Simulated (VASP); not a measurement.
# Y2Ge3 (P-6m2) in VASP: further runs

The runs below take Y2Ge3 through single point, relaxation of cell and atoms, with PBE, r2SCAN+D4.

All numbers are computed with VASP 6.6.1; they aren't measurements. Logs are shortened: lines on timing, memory, paths and dates and some standing lists are left out, and cuts for length are marked.

### Step 1. The cell of the first run

The structure is hexagonal, space group P-6m2 (No. 187). Conventional cell: a = 4.392 Å, b = 4.392 Å, c = 7.107 Å, α = 90.00°, β = 90.00°, γ = 120.00°. Within 4.0 Å of Y (site symmetry 3m) lie 9 Ge at 3.02 to 3.18 Å and 2 Y at 3.27 to 3.84 Å. Within 3.3 Å of Ge (site symmetry -6m2) lie 3 Ge at 2.54 Å and 6 Y at 3.18 Å. Ge (site symmetry -6m2) has 6 Y at 3.02 Å and 2 Ge at 3.55 Å within 4.0 Å. Within 3.3 Å of Ge (site symmetry -6m2) lie 3 Ge at 2.54 Å and 6 Y at 3.18 Å.

### Step 2. Single point, PBE

Contents of INCAR:

```
SYSTEM = Y2Ge3
ALGO = Normal
EDIFF = 1E-6
ENCUT = 500
GGA = PE
GGA_COMPAT = .False.
ISIF = 2
ISMEAR = 0
LASPH = .True.
LCHARG = .False.
LREAL = .False.
LWAVE = .False.
NBANDS = 40
NELM = 120
PREC = Accurate
SIGMA = 0.1
```

Contents of KPOINTS:

```
k-points
0
Gamma
  6 6 3
  0 0 0
```

Contents of POSCAR:

```
Y2Ge3
1.0
    4.3924264328      0.0000000000      0.0000000000
   -2.1962132164      3.8039528751      0.0000000000
    0.0000000000      0.0000000000      7.1072950000
Y Ge
2 3
Direct
    0.0000000000      0.0000000000      0.2700710000
    0.0000000000      0.0000000000      0.7299290000
    0.6666666667      0.3333333333      0.0000000000
    0.6666666667      0.3333333333      0.5000000000
    0.3333333333      0.6666666667      0.0000000000
```

Potentials or basis: VASP PAW PBE potentials, release 64 (Y_sv, Ge_d).

Launch:

```bash
> cat potpaw_PBE.64/Y_sv/POTCAR potpaw_PBE.64/Ge_d/POTCAR > POTCAR
> mpirun -np 1 vasp_std > vasp.out
```

OUTCAR:

```text
SYSTEM = Y2Ge3
   EDIFF = 1E-6
   ENCUT = 500
   GGA = PE
   ISIF = 2
   ISMEAR = 0
   LASPH = .True.
   LREAL = .False.
   NELM = 120
   PREC = Accurate

 ion  position               nearest neighbor table
   1  0.000  0.000  0.270-   4 3.02   4 3.02   4 3.02   5 3.18   3 3.18   3 3.18   5 3.18   5 3.18
                             3 3.18   2 3.27   2 3.84
   2  0.000  0.000  0.730-   4 3.02   4 3.02   4 3.02   5 3.18   3 3.18   3 3.18   5 3.18   5 3.18
                             3 3.18   1 3.27   1 3.84
   3  0.667  0.333  0.000-   5 2.54   5 2.54   5 2.54   1 3.18   2 3.18   1 3.18   2 3.18   1 3.18
                             2 3.18
   4  0.667  0.333  0.500-   1 3.02   2 3.02   1 3.02   2 3.02   1 3.02   2 3.02
   5  0.333  0.667  0.000-   3 2.54   3 2.54   3 2.54   1 3.18   2 3.18   2 3.18   1 3.18   2 3.18
                             1 3.18

  LATTYP: Found a hexagonal cell.
 ALAT       =     4.3924264328
 C/A-ratio  =     1.6180794622

  Lattice vectors:

 A1 = (   4.3924264328,   0.0000000000,   0.0000000000)
 A2 = (  -2.1962132164,   3.8039528751,   0.0000000000)
 A3 = (   0.0000000000,   0.0000000000,   7.1072950000)

Analysis of symmetry for initial positions (statically):
=====================================================================
 Subroutine PRICEL returns:
 Original cell was already a primitive cell.

 Routine SETGRP: Setting up the symmetry group for a
 hexagonal supercell.

 Subroutine GETGRP returns: Found 12 space group operations
 (whereof 12 operations were pure point group operations)
 out of a pool of 24 trial point group operations.

The static configuration has the point symmetry D_3h.

Analysis of symmetry for dynamics (positions and initial velocities):
=====================================================================
 Subroutine PRICEL returns:
 Original cell was already a primitive cell.

 Routine SETGRP: Setting up the symmetry group for a
 hexagonal supercell.

 Subroutine GETGRP returns: Found 12 space group operations
 (whereof 12 operations were pure point group operations)
 out of a pool of 24 trial point group operations.

The dynamic configuration has the point symmetry D_3h.

 Subroutine INISYM returns: Found 12 space group operations
 (whereof 12 operations are pure point group operations),
 and found     1 'primitive' translations

[... 89 lines left out ...]
   EDIFF  = 0.1E-05   stopping-criterion for ELM
   LREAL  =      F    real-space projection
   EDIFFG = 0.1E-04   stopping-criterion for IOM
   NSW    =      0    number of steps for IOM
   IBRION =     -1    ionic relax: 0-MD 1-quasi-New 2-CG
   NFREE  =      0    steps in history (QN), initial steepest desc. (CG)
   ISIF   =      2    stress and relaxation
   ISYM   =      2    0-nonsym 1-usesym 2-fastsym
   POTIM  = 0.5000    time-step for ionic-motion
   TEBEG  =    0.0;   TEEND  =   0.0 temperature during run
   PSTRESS=    0.0 pullay stress
   NELECT =      64.0000    total number of electrons
   NUPDOWN=      -1.0000    fix difference up-down
   EMIN   =  10.00;   EMAX   =-10.00  energy-range for DOS
   EFERMI =   0.00;   METHOD = LEGACY
   ISMEAR =     0;   SIGMA  =   0.10  broadening in eV -4-tet -1-fermi 0-gaus
   EFERMI_NEDOS =   21; number of points for ismear=-14 and -15
   IALGO  =     38    algorithm
   IMIX   =      4    mixing-type and parameters
     AMIX     =   0.40;   BMIX     =  1.00
     AMIX_MAG =   1.60;   BMIX_MAG =  1.00
  volume/ion in A,a.u.               =      23.75       160.28
  Fermi-wavevector in a.u.,A,eV,Ry     =   1.332253  2.517594 24.148968  1.774899
  Thomas-Fermi vector in A             =   2.461202
   LORBIT       =      0    0 simple, 1 ext, 2 COOP (PROOUT), +10 PAW based schemes
   GGA     = PE    functional components
   LHFCALC =     F    Hartree Fock is set to
   AEXX    =    0.0000 exact exchange contribution
   IVDW    =     0    specifies the selected vdW correction
   LEPSILON=     F    determine dielectric tensor
   LRPA    =     F    only Hartree local field effects (RPA)
 non-spin polarized calculation
 Gauss-broadening in eV      SIGMA  =   0.10
  energy-cutoff  :      500.00
  volume of cell :      118.75
 maximum number of plane-waves:      3030
   NGX = 17   NGY = 17   NGZ = 25

 number of electron      64.0000026 magnetization

 Free energy of the ion-electron system (eV)
  ---------------------------------------------------
  ext. energy  EPLUGINS =         0.00000000
  ---------------------------------------------------
  free energy    TOTEN  =       -28.91682537 eV

  energy without entropy =      -28.90280327  energy(sigma->0) =      -28.90981432

 E-fermi :   4.6646     XC(G=0): -10.2947

 val. band max:        4.6224166712   @ k =   0.3333   0.1667   0.0000
 cond. band min:       4.7604715954   @ k =   0.3333   0.0000   0.3333
 fundamental gap:      0.1380549241
 Fermi energy:         4.6645686157

 k-point     1 :       0.0000    0.0000    0.0000
  band No.  band energies     occupation
      1     -37.9762      2.00000
      2     -37.9389      2.00000
      3     -20.0766      2.00000
      4     -20.0766      2.00000
      5     -20.0492      2.00000
      6     -20.0406      2.00000
[... 591 lines left out ...]
     39       8.3539      0.00000
     40       8.9612      0.00000

------------------------ aborting loop because EDIFF is reached ----------------------------------------

  FORCE on cell =-STRESS in cart. coord.  units (eV):
  Direction    XX          YY          ZZ          XY          YZ          ZX
  --------------------------------------------------------------------------------------
  -------------------------------------------------------------------------------------
  Total       -0.1761232     -0.1761232      0.1577005     -0.0000000      0.0000000      0.0000000
  in kB       -2.3762008     -2.3762008      2.1276473     -0.0000000      0.0000000      0.0000000
  external PRESSURE =      -0.8749181 kB  Pullay stress =       0.0000000 kB

 VOLUME and BASIS-vectors are now :
 -----------------------------------------------------------------------------
  energy-cutoff  :      500.00
  volume of cell :      118.75
      direct lattice vectors                 reciprocal lattice vectors
     4.392426433  0.000000000  0.000000000     0.227664598  0.131442217  0.000000000
    -2.196213216  3.803952875  0.000000000     0.000000000  0.262884434  0.000000000
     0.000000000  0.000000000  7.107295000     0.000000000  0.000000000  0.140700506

 POSITION                                       TOTAL-FORCE (eV/Angst)
 -----------------------------------------------------------------------------------
      0.00000      0.00000      1.91947        -0.000000      0.000000     -0.135823
      0.00000      0.00000      5.18782        -0.000000      0.000000      0.135823
      2.19621      1.26798      0.00000         0.000000      0.000000      0.000000
      2.19621      1.26798      3.55365         0.000000     -0.000000      0.000000
     -0.00000      2.53597      0.00000        -0.000000      0.000000      0.000000
 -----------------------------------------------------------------------------------
    total drift:                                0.000002     -0.000001     -0.000000

  FREE ENERGIE OF THE ION-ELECTRON SYSTEM (eV)
  ---------------------------------------------------
  free  energy   TOTEN  =       -28.9168253731 eV

  energy  without entropy=      -28.9028032694  energy(sigma->0) =      -28.90981432
```

OSZICAR:

```text
N       E                     dE             d eps       ncg     rms          rms(c)
DAV:   1     0.629759415994E+03    0.62976E+03   -0.30312E+04  1376   0.346E+03
DAV:   2     0.843459433978E+02   -0.54541E+03   -0.52368E+03  1120   0.892E+02
DAV:   3    -0.208726322058E+02   -0.10522E+03   -0.10230E+03  1360   0.216E+02
DAV:   4    -0.301077811494E+02   -0.92351E+01   -0.91328E+01  1768   0.643E+01
DAV:   5    -0.304519983159E+02   -0.34422E+00   -0.34411E+00  1528   0.114E+01    0.335E+01
DAV:   6    -0.290211510481E+02    0.14308E+01   -0.32169E+00  1616   0.131E+01    0.227E+01
DAV:   7    -0.289812565650E+02    0.39894E-01   -0.22408E+00  1768   0.765E+00    0.468E+00
DAV:   8    -0.289198093006E+02    0.61447E-01   -0.42928E-01  1648   0.569E+00    0.123E+00
DAV:   9    -0.289172505227E+02    0.25588E-02   -0.61186E-02  1520   0.170E+00    0.361E-01
DAV:  10    -0.289168411413E+02    0.40938E-03   -0.40812E-03  1632   0.696E-01    0.140E-01
DAV:  11    -0.289168256141E+02    0.15527E-04   -0.57146E-04  1736   0.235E-01    0.314E-02
DAV:  12    -0.289168247862E+02    0.82795E-06   -0.50156E-05  1656   0.690E-02    0.198E-02
DAV:  13    -0.289168249300E+02   -0.14380E-06   -0.10171E-05  1368   0.277E-02    0.115E-02
DAV:  14    -0.289168253731E+02   -0.44317E-06   -0.16872E-06   984   0.132E-02
   1 F= -.28916825E+02 E0= -.28909814E+02  d E =-.140221E-01
```

Run time: 69 s. Hardware: 1 thread of Intel Xeon 8481C, shared host; peak memory 0.26 GiB.

Results:

```
Free energy            : -28.9168 eV
Pressure               : -0.1 GPa
Largest force          : 0.136 eV/Å
Band gap on the k mesh : zero (bands 32 and 33 overlap by 1.03 eV)
```

Forces on the atoms (eV/Å):
```
Y    0.000  0.000 -0.136
Y    0.000  0.000  0.136
Ge   0.000  0.000  0.000
Ge   0.000  0.000  0.000
Ge   0.000  0.000  0.000
```

Stress tensor (GPa, compression positive):
```
-0.24  0.00  0.00
 0.00 -0.24  0.00
 0.00  0.00  0.21
```

Levels at points of the mesh, in eV from the Fermi level:
```csv
k point,band 28,band 29,band 30,band 31,band 32,band 33,band 34,band 35,band 36,band 37
"(0.00, 0.00, 0.00)",-2.74,-2.74,-0.61,-0.61,-0.15,0.66,0.66,1.01,1.49,1.49
"(0.50, 0.00, 0.00)",-2.83,-2.43,-1.89,-1.62,-0.55,1.29,1.68,2.71,3.00,3.04
```

### Step 3. Relaxation of cell and atoms, r2SCAN+D4

POSCAR is that of step 2.

Contents of INCAR.step1:

```
SYSTEM = Y2Ge3
PREC = Accurate
ENCUT = 550
ISMEAR = -1
SIGMA = 0.05
LREAL = .FALSE.
LASPH = .TRUE.
NELM = 120
GGA = PE
ALGO = Normal
EDIFF = 1E-5
LWAVE = .TRUE.
LCHARG = .FALSE.
GGA_COMPAT = .FALSE.
IBRION = 2
ISIF = 3
EDIFFG = -0.005
NELMIN = 4
NSW = 100
```

Contents of INCAR.step2:

```
SYSTEM = Y2Ge3
PREC = Accurate
ENCUT = 550
EDIFF = 1E-7
ISMEAR = -1
SIGMA = 0.05
LREAL = .FALSE.
LASPH = .TRUE.
NELM = 120
ALGO = Normal
ISIF = 3
LWAVE = .FALSE.
LCHARG = .FALSE.
METAGGA = R2SCAN
LMIXTAU = .TRUE.
IVDW = 13
VDW_S6 = 1.0
VDW_S8 = 0.6018749
VDW_A1 = 0.51559235
VDW_A2 = 5.77342911
IBRION = 2
NSW = 60
EDIFFG = -0.01
ISTART = 1
GGA_COMPAT = .FALSE.
NELMIN = 4
```

Contents of KPOINTS:

```
Automatic mesh
0
G
  7 7 4
  0 0 0
```

Potentials or basis: VASP PAW PBE potentials, release 64 (Y_sv, Ge_d).

Launch:

```bash
> cat potpaw_PBE.64/Y_sv/POTCAR potpaw_PBE.64/Ge_d/POTCAR > POTCAR
> cp INCAR.step1 INCAR
> mpirun -np 1 vasp_std > vasp.out
> cp INCAR.step2 INCAR
> mpirun -np 1 vasp_std > vasp.out
```

It took 72 min on 1 thread of Oxide Virtual Turin-like, shared host; peak memory 0.32 GiB.

Results (log left out):

```yaml
Free_energy: -85.5464 eV
Relaxed_volume: 23.33 Å³/atom
Relaxed_cell: a = 4.353 Å, b = 4.353 Å, c = 7.107 Å, α = 90.00°, β = 90.00°, γ = 120.00°
Space_group_after_relaxing_to_0.1_Å: P-6m2 (No. 187)
Energy_gained_by_relaxing: 2.2 meV/atom
Ionic_steps: 7
Pressure_after_relaxing: 0.0 GPa
Largest_force_after_relaxing: 0.008 eV/Å
Band_gap_on_the_k_mesh: zero (bands 32 and 33 overlap by 1.49 eV)
Dispersion_energy_per_atom: -0.104 eV
```

Forces in eV/Å, atoms in the order of the input:
```
Y    0.000  0.000  0.008
Y    0.000  0.000 -0.008
Ge   0.000  0.000  0.000
Ge   0.000  0.000  0.000
Ge   0.000  0.000  0.000
```

The path:
```tsv
step	energy change (eV)	largest force (eV/Å)	pressure (GPa)	volume (Å³)
1	0.0000	0.1347	-1.19	118.75
2	-0.0096	0.0363	0.52	115.74
3	-0.0105	0.0597	0.11	116.43
4	-0.0111	0.0064	0.03	116.56
5	-0.0112	0.0161	0.00	116.61
6	-0.0112	0.0141	0.01	116.61
7	-0.0112	0.0083	-0.01	116.64
```

Final structure:
```xyz
5
Lattice="4.3532 0.0000 0.0000 -2.1766 3.7700 0.0000 0.0000 0.0000 7.1073" Properties=species:S:1:pos:R:3 pbc="T T T"
Y     0.0000    0.0000    1.9109
Y     2.1766    3.7700    5.1964
Ge    2.1766    1.2567    0.0000
Ge    2.1766    1.2567    3.5537
Ge    0.0000    2.5133    0.0000
```

Levels at points of the mesh, in eV from the Fermi level:
```
           k point  band 28  band 29  band 30  band 31  band 32  band 33  band 34  band 35  band 36  band 37
(0.00, 0.00, 0.00)    -2.91    -2.91    -0.58    -0.58     0.02     0.77     0.77     1.00     1.77     1.77
(0.00, 0.00, 0.50)    -2.81    -2.81    -1.76    -0.51    -0.51     0.13     0.13     1.89     1.99     1.99
```

Caveat: the PAW data sets were made with another functional, which shifts forces and pressure a little.

The gap in the log of VASP goes by the Fermi energy; the results here count the filled bands.